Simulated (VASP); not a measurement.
# SnBi2O5 (Cmc2_1) in VASP: single point with PBE

Aim: the single point of SnBi2O5 with PBE.

Program: VASP 6.6.1. These are calculated values, not measurements. Logs are shortened: lines on timing, memory, paths and dates and some standing lists are left out, and cuts for length are marked.

## Step 1: The cell of the first run

The structure is orthorhombic, space group Cmc2_1 (No. 36). The conventional cell has a = 16.600 Å, b = 5.747 Å, c = 5.634 Å, α = 90.00°, β = 90.00°, γ = 90.00°. Within 2.6 Å of Sn (site symmetry m) lie 4 O at 1.95 to 2.02 Å. Within 2.9 Å of Bi (site symmetry 1) lie 6 O at 2.17 to 2.82 Å. Within 2.7 Å of O (site symmetry m) lie 2 Sn at 2.00 to 2.02 Å. O (site symmetry 1) has 1 Sn at 1.95 Å and 2 Bi at 2.42 to 2.45 Å within 2.6 Å. O (site symmetry 1) has 4 Bi at 2.17 to 2.82 Å and 5 O at 2.79 to 2.87 Å within 2.9 Å.

## Step 2: Single point, PBE

File INCAR:

```
SYSTEM = SnBi2O5
PREC     = Accurate       ! precision mode
ENCUT    = 520            ! plane-wave cutoff, eV
EDIFF    = 1E-6           ! SCF threshold, eV
ISMEAR   = 0              ! smearing method
SIGMA    = 0.15           ! smearing width, eV
LREAL    = Auto         
LASPH    = .TRUE.         ! aspherical terms in the spheres
NELM     = 80             ! most SCF steps
ALGO     = Normal         ! electronic algorithm
ISIF     = 2              ! what is computed and relaxed
LWAVE    = .FALSE.        ! write WAVECAR
LCHARG   = .TRUE.         ! write CHGCAR
GGA      = PE             ! functional
LELF     = .TRUE.         ! ELF
LVHAR    = .TRUE.       
NBANDS   = 88             ! bands
```

File KPOINTS:

```
regular mesh
0
G
  2 2 2
  0 0 0
```

File POSCAR:

```
SnBi2O5
1.0
    8.2998803761     -2.8735951036      0.0000000000
    8.2998803761      2.8735951036      0.0000000000
    0.0000000000      0.0000000000      5.6338719120
Sn Bi O
2 4 10
Direct
    0.7986516741      0.2013483259      0.7445436339
    0.2013483259      0.7986516741      0.2445436339
    0.5311975008      0.1229459395      0.2905102116
    0.1229459395      0.5311975008      0.7905102116
    0.4688024992      0.8770540605      0.7905102116
    0.8770540605      0.4688024992      0.2905102116
    0.8855236270      0.1144763730      0.0888017696
    0.5437376675      0.2544317833      0.6595684844
    0.7455682167      0.4562623325      0.6595684844
    0.1144763730      0.8855236270      0.5888017696
    0.2544317833      0.5437376675      0.1595684844
    0.4562623325      0.7455682167      0.1595684844
    0.7181072156      0.7773458836      0.4982486022
    0.7773458836      0.7181072156     -0.0017513978
    0.2226541164      0.2818927844      0.4982486022
    0.2818927844      0.2226541164     -0.0017513978
```

Potentials or basis: VASP PAW PBE potentials, release 64 (Sn_d, Bi_d, O).

Started as:

```bash
$ cat potpaw_PBE.64/Sn_d/POTCAR potpaw_PBE.64/Bi_d/POTCAR potpaw_PBE.64/O/POTCAR > POTCAR
$ mpirun -np 1 vasp_std > vasp.out
```

OUTCAR:

```text
SYSTEM = SnBi2O5
   PREC = Accurate
   ENCUT = 520
   EDIFF = 1E-6
   ISMEAR = 0
   LREAL = Auto
   LASPH = .TRUE.
   NELM = 80
   ISIF = 2
   GGA = PE

 ion  position               nearest neighbor table
   1  0.799  0.201  0.745-   8 1.95   9 1.95   7 2.00  10 2.02   2 3.65   2 3.65
   2  0.201  0.799  0.245-  11 1.95  12 1.95  10 2.00   7 2.02   1 3.65   1 3.65
   3  0.531  0.123  0.291-  15 2.17  16 2.29  13 2.33   8 2.42  11 2.45  14 2.82   4 3.67   4 3.67
                             5 3.84   5 3.84   6 3.85   6 3.85
   4  0.123  0.531  0.791-  16 2.17  15 2.29  14 2.33  11 2.42   8 2.45  13 2.82   3 3.67   3 3.67
                             6 3.84   6 3.84   5 3.85   5 3.85
   5  0.469  0.877  0.791-  14 2.17  13 2.29  16 2.33  12 2.42   9 2.45  15 2.82   6 3.67   6 3.67
                             3 3.84   3 3.84   4 3.85   4 3.85
   6  0.877  0.469  0.291-  13 2.17  14 2.29  15 2.33   9 2.42  12 2.45  16 2.82   5 3.67   5 3.67
                             4 3.84   4 3.84   3 3.85   3 3.85
   7  0.886  0.114  0.089-   1 2.00   2 2.02
   8  0.544  0.254  0.660-   1 1.95   3 2.42   4 2.45
   9  0.746  0.456  0.660-   1 1.95   6 2.42   5 2.45
  10  0.114  0.886  0.589-   2 2.00   1 2.02
  11  0.254  0.544  0.160-   2 1.95   4 2.42   3 2.45
  12  0.456  0.746  0.160-   2 1.95   5 2.42   6 2.45
  13  0.718  0.777  0.498-   6 2.17   5 2.29   3 2.33   4 2.82
  14  0.777  0.718  0.998-   5 2.17   6 2.29   4 2.33   3 2.82
  15  0.223  0.282  0.498-   3 2.17   4 2.29   6 2.33   5 2.82
  16  0.282  0.223  0.998-   4 2.17   3 2.29   5 2.33   6 2.82

  LATTYP: Found a base centered orthorhombic cell.
 ALAT       =     5.7471902072
 B/A-ratio  =     2.8883263219
 C/A-ratio  =     0.9802828354

  Lattice vectors:

 A1 = (  -8.2998803761,  -2.8735951036,   0.0000000000)
 A2 = (   8.2998803761,  -2.8735951036,   0.0000000000)
 A3 = (   0.0000000000,   0.0000000000,   5.6338719120)

Analysis of symmetry for initial positions (statically):
=====================================================================
 Subroutine PRICEL returns:
 Original cell was already a primitive cell.

 Routine SETGRP: Setting up the symmetry group for a
 base centered orthorhombic supercell.

 Subroutine GETGRP returns: Found  4 space group operations
 (whereof  2 operations were pure point group operations)
 out of a pool of  8 trial point group operations.

The static configuration has the point symmetry C_1h.
 The point group associated with its full space group is C_2v.

Analysis of symmetry for dynamics (positions and initial velocities):
=====================================================================
 Subroutine PRICEL returns:
 Original cell was already a primitive cell.

 Routine SETGRP: Setting up the symmetry group for a
 base centered orthorhombic supercell.

 Subroutine GETGRP returns: Found  4 space group operations
 (whereof  2 operations were pure point group operations)
 out of a pool of  8 trial point group operations.

The dynamic configuration has the point symmetry C_1h.
 The point group associated with its full space group is C_2v.

 Subroutine INISYM returns: Found  4 space group operations
 (whereof  2 operations are pure point group operations),
 and found     1 'primitive' translations

----------------------------------------------------------------------------------------

                                     Primitive cell

  volume of cell :     268.7413

  direct lattice vectors                    reciprocal lattice vectors
     8.299880376 -2.873595104  0.000000000     0.060241832 -0.173998069  0.000000000
     8.299880376  2.873595104  0.000000000     0.060241832  0.173998069  0.000000000
     0.000000000  0.000000000  5.633871912     0.000000000  0.000000000  0.177497823

  length of vectors
     8.783254697  8.783254697  5.633871912     0.184131492  0.184131492  0.177497823

  position of ions in fractional coordinates (direct lattice)
     0.798651674  0.201348326  0.744543634
     0.201348326  0.798651674  0.244543634
     0.531197501  0.122945939  0.290510212
     0.122945939  0.531197501  0.790510212
     0.468802499  0.877054061  0.790510212
     0.877054061  0.468802499  0.290510212
[... 8 lines left out ...]
     0.222654116  0.281892784  0.498248602
     0.281892784  0.222654116  0.998248602

  ion indices of the primitive-cell ions
   primitive index   ion index
                 1           1
                 2           2
                 3           3
                 4           4
                 5           5
                 6           6
[... 8 lines left out ...]
                15          15
                16          16

----------------------------------------------------------------------------------------

 KPOINTS: regular mesh

Automatic generation of k-mesh.
 Grid dimensions read from file:
 generate k-points for:    2    2    2

 Generating k-lattice:

  Cartesian coordinates                     Fractional coordinates (reciprocal lattice)
     0.030120916 -0.086999035  0.000000000     0.500000000  0.000000000  0.000000000
     0.030120916  0.086999035  0.000000000     0.000000000  0.500000000  0.000000000
     0.000000000  0.000000000  0.088748912     0.000000000  0.000000000  0.500000000

  Length of vectors
     0.092065746  0.092065746  0.088748912

  Shift w.r.t. Gamma in fractional coordinates (k-lattice)
     0.000000000  0.000000000  0.000000000

 Subroutine IBZKPT returns following result:
 ===========================================

 Found      6 irreducible k-points:

 Following reciprocal coordinates:
            Coordinates               Weight
  0.000000  0.000000  0.000000      1.000000
  0.500000 -0.000000  0.000000      2.000000
  0.500000  0.500000  0.000000      1.000000
  0.000000  0.000000  0.500000      1.000000
  0.500000 -0.000000  0.500000      2.000000
  0.500000  0.500000  0.500000      1.000000
   k-points           NKPTS =      6   k-points in BZ     NKDIM =      6   number of bands    NBANDS=     88
   number of dos      NEDOS =    301   number of ions     NIONS =     16
   total plane-waves  NPLWV = 205800
   dimension x,y,z NGX =    70 NGY =   70 NGZ =   42
   dimension x,y,z NGXF=   140 NGYF=  140 NGZF=   84
   ions per type =               2   4  10
   NGX,Y,Z   is equivalent  to a cutoff of  13.25, 13.25, 12.39 a.u.
   NGXF,Y,Z  is equivalent  to a cutoff of  26.50, 26.50, 24.79 a.u.
 SYSTEM =  SnBi2O5
   PREC   = accura    normal or accurate (medium, high low for compatibility)
   ISTART =      0    job   : 0-new  1-cont  2-samecut
   ICHARG =      2    charge: 1-file 2-atom 10-const
   ISPIN  =      1    spin polarized calculation?
   LNONCOLLINEAR =      F non collinear calculations
   LSORBIT =      F    spin-orbit coupling
   LASPH  =      T    aspherical Exc in radial PAW
   ENCUT  =  520.0 eV  38.22 Ry    6.18 a.u.  16.33 16.33 10.48*2*pi/ulx,y,z
   NELM   =     80;   NELMIN=  2; NELMDL= -5     # of ELM steps
   EDIFF  = 0.1E-05   stopping-criterion for ELM
   LREAL  =      T    real-space projection
   EDIFFG = 0.1E-04   stopping-criterion for IOM
   NSW    =      0    number of steps for IOM
[... 5 lines left out ...]
   TEBEG  =    0.0;   TEEND  =   0.0 temperature during run
   PSTRESS=    0.0 pullay stress
   NELECT =     148.0000    total number of electrons
   NUPDOWN=      -1.0000    fix difference up-down
   EMIN   =  10.00;   EMAX   =-10.00  energy-range for DOS
   EFERMI =   0.00;   METHOD = LEGACY
   ISMEAR =     0;   SIGMA  =   0.15  broadening in eV -4-tet -1-fermi 0-gaus
   EFERMI_NEDOS =   21; number of points for ismear=-14 and -15
   IALGO  =     38    algorithm
   IMIX   =      4    mixing-type and parameters
     AMIX     =   0.40;   BMIX     =  1.00
     AMIX_MAG =   1.60;   BMIX_MAG =  1.00
  volume/ion in A,a.u.               =      16.80       113.35
  Fermi-wavevector in a.u.,A,eV,Ry     =   1.341891  2.535807 24.499627  1.800672
  Thomas-Fermi vector in A             =   2.470089
   LORBIT       =      0    0 simple, 1 ext, 2 COOP (PROOUT), +10 PAW based schemes
   GGA     = PE    functional components
   LHFCALC =     F    Hartree Fock is set to
   AEXX    =    0.0000 exact exchange contribution
   IVDW    =     0    specifies the selected vdW correction
   LEPSILON=     F    determine dielectric tensor
   LRPA    =     F    only Hartree local field effects (RPA)
 non-spin polarized calculation
 Gauss-broadening in eV      SIGMA  =   0.15
  energy-cutoff  :      520.00
  volume of cell :      268.74
 maximum number of plane-waves:      7277
 NGX is ok and might be reduce to    70
   NGX = 33   NGY = 33   NGZ = 21

 number of electron     147.9999984 magnetization

 Free energy of the ion-electron system (eV)
  ---------------------------------------------------
  ext. energy  EPLUGINS =         0.00000000
  ---------------------------------------------------
  free energy    TOTEN  =       -93.60953808 eV

  energy without entropy =      -93.60953808  energy(sigma->0) =      -93.60953808

 E-fermi :   5.0730     XC(G=0):  -9.9468

 val. band max:        4.4030260557   @ k =   0.5000  -0.0000   0.0000
 cond. band min:       6.1177230516   @ k =   0.5000   0.5000   0.0000
 fundamental gap:      1.7146969959
 Fermi energy:         5.0730495262

 k-point     1 :       0.0000    0.0000    0.0000
  band No.  band energies     occupation
      1     -17.4649      2.00000
      2     -17.4552      2.00000
      3     -17.4363      2.00000
      4     -17.2898      2.00000
      5     -17.2896      2.00000
      6     -17.2611      2.00000
[... 78 lines left out ...]
     85      10.7906      0.00000
     86      10.8574      0.00000

 k-point     2 :       0.5000   -0.0000    0.0000
  band No.  band energies     occupation
      1     -17.4476      2.00000
      2     -17.4476      2.00000
      3     -17.3645      2.00000
      4     -17.3642      2.00000
      5     -17.2891      2.00000
      6     -17.2886      2.00000
[... 78 lines left out ...]
     85      10.4636      0.00000
     86      10.4829      0.00000

 k-point     3 :       0.5000    0.5000    0.0000
  band No.  band energies     occupation
      1     -17.4649      2.00000
      2     -17.4558      2.00000
      3     -17.4357      2.00000
      4     -17.2904      2.00000
      5     -17.2877      2.00000
      6     -17.2623      2.00000
[... 78 lines left out ...]
     85      10.8431      0.00000
     86      10.8751      0.00000

 k-point     4 :       0.0000    0.0000    0.5000
  band No.  band energies     occupation
      1     -17.4519      2.00000
      2     -17.4519      2.00000
      3     -17.3615      2.00000
      4     -17.3615      2.00000
      5     -17.2625      2.00000
      6     -17.2625      2.00000
[... 78 lines left out ...]
     85      10.4349      0.00000
     86      10.4349      0.00000

 k-point     5 :       0.5000   -0.0000    0.5000
  band No.  band energies     occupation
      1     -17.4089      2.00000
      2     -17.4089      2.00000
      3     -17.4085      2.00000
      4     -17.4085      2.00000
      5     -17.2585      2.00000
      6     -17.2585      2.00000
[... 78 lines left out ...]
     85      10.4596      0.00000
     86      10.4596      0.00000

 k-point     6 :       0.5000    0.5000    0.5000
  band No.  band energies     occupation
      1     -17.4512      2.00000
      2     -17.4512      2.00000
      3     -17.3622      2.00000
      4     -17.3622      2.00000
      5     -17.2618      2.00000
      6     -17.2618      2.00000
[... 78 lines left out ...]
     85      10.5329      0.00000
     86      10.5329      0.00000
 [bands above 86 left out]

------------------------ aborting loop because EDIFF is reached ----------------------------------------

  FORCE on cell =-STRESS in cart. coord.  units (eV):
  Direction    XX          YY          ZZ          XY          YZ          ZX
  --------------------------------------------------------------------------------------
  -------------------------------------------------------------------------------------
  Total        0.9968658      0.7346829      0.6861462      0.0000000      0.0000000      0.0000000
  in kB        5.9430983      4.3800202      4.0906553      0.0000000      0.0000000      0.0000000
  external PRESSURE =       4.8045912 kB  Pullay stress =       0.0000000 kB

 VOLUME and BASIS-vectors are now :
 -----------------------------------------------------------------------------
  energy-cutoff  :      520.00
  volume of cell :      268.74
      direct lattice vectors                 reciprocal lattice vectors
     8.299880376 -2.873595104  0.000000000     0.060241832 -0.173998069  0.000000000
     8.299880376  2.873595104  0.000000000     0.060241832  0.173998069  0.000000000
     0.000000000  0.000000000  5.633871912     0.000000000  0.000000000  0.177497823

 POSITION                                       TOTAL-FORCE (eV/Angst)
 -----------------------------------------------------------------------------------
      8.29988     -1.71641      4.19466        -0.000000      0.021120      0.005121
      8.29988      1.71641      1.37773        -0.000000     -0.021120      0.005121
      5.42931     -1.17315      1.63670        -0.032728     -0.034064     -0.018837
      5.42931      1.17315      4.45363        -0.032728      0.034064     -0.018837
     11.17045      1.17315      4.45363         0.032728      0.034064     -0.018837
     11.17045     -1.17315      1.63670         0.032728     -0.034064     -0.018837
[... 8 lines left out ...]
      4.18768      0.17023      2.80707        -0.002413      0.010763      0.002461
      4.18768     -0.17023      5.62400        -0.002413     -0.010763      0.002461
 -----------------------------------------------------------------------------------
    total drift:                               -0.000000      0.000000      0.028263

  FREE ENERGIE OF THE ION-ELECTRON SYSTEM (eV)
  ---------------------------------------------------
  free  energy   TOTEN  =       -93.6095380801 eV

  energy  without entropy=      -93.6095380800  energy(sigma->0) =      -93.60953808
```

Run time: 4.3 min. Hardware: 1 thread of AMD EPYC 9R45 (Zen 5), shared host; peak memory 0.47 GiB.

Results:

```
Free energy            : -93.6095 eV
Pressure               : 0.5 GPa
Largest force          : 0.052 eV/Å
Band gap on the k mesh : 1.71 eV (least direct gap 1.79 eV)
```

Forces on the atoms (eV/Å):
```
Sn   0.000  0.021  0.005
Sn   0.000 -0.021  0.005
Bi  -0.033 -0.034 -0.019
Bi  -0.033  0.034 -0.019
Bi   0.033  0.034 -0.019
Bi   0.033 -0.034 -0.019
O    0.000  0.042  0.030
O   -0.033  0.018 -0.001
O    0.033  0.018 -0.001
O    0.000 -0.042  0.030
O   -0.033 -0.018 -0.001
O    0.033 -0.018 -0.001
O    0.002  0.011  0.002
O    0.002 -0.011  0.002
O   -0.002  0.011  0.002
O   -0.002 -0.011  0.002
```

Stress tensor (GPa, compression positive):
```
0.59 0.00 0.00
0.00 0.44 0.00
0.00 0.00 0.41
```

Levels at points of the mesh, in eV from the valence-band top:
```
           k point  band 71  band 72  band 73  band 74  band 75  band 76  band 77  band 78
(0.00, 0.00, 0.00)    -0.47    -0.40    -0.31     0.00     1.79     3.45     3.66     3.82
(0.50, 0.00, 0.00)    -0.61    -0.61    -0.04     0.00     2.26     3.38     4.09     4.15
(0.50, 0.50, 0.00)    -0.62    -0.36    -0.32    -0.10     1.71     3.44     3.65     4.23
(0.00, 0.00, 0.50)    -0.52    -0.52    -0.15    -0.15     2.66     2.66     4.22     4.22
(0.50, 0.00, 0.50)    -0.30    -0.30    -0.25    -0.25     2.93     2.93     4.31     4.31
(0.50, 0.50, 0.50)    -0.41    -0.41    -0.36    -0.36     3.14     3.14     4.13     4.13
```

Caveat: the k points lie up to 0.58 Å⁻¹ apart; spin-orbit coupling is left out, which moves the levels of the heavy elements. A k mesh can miss the band edges.
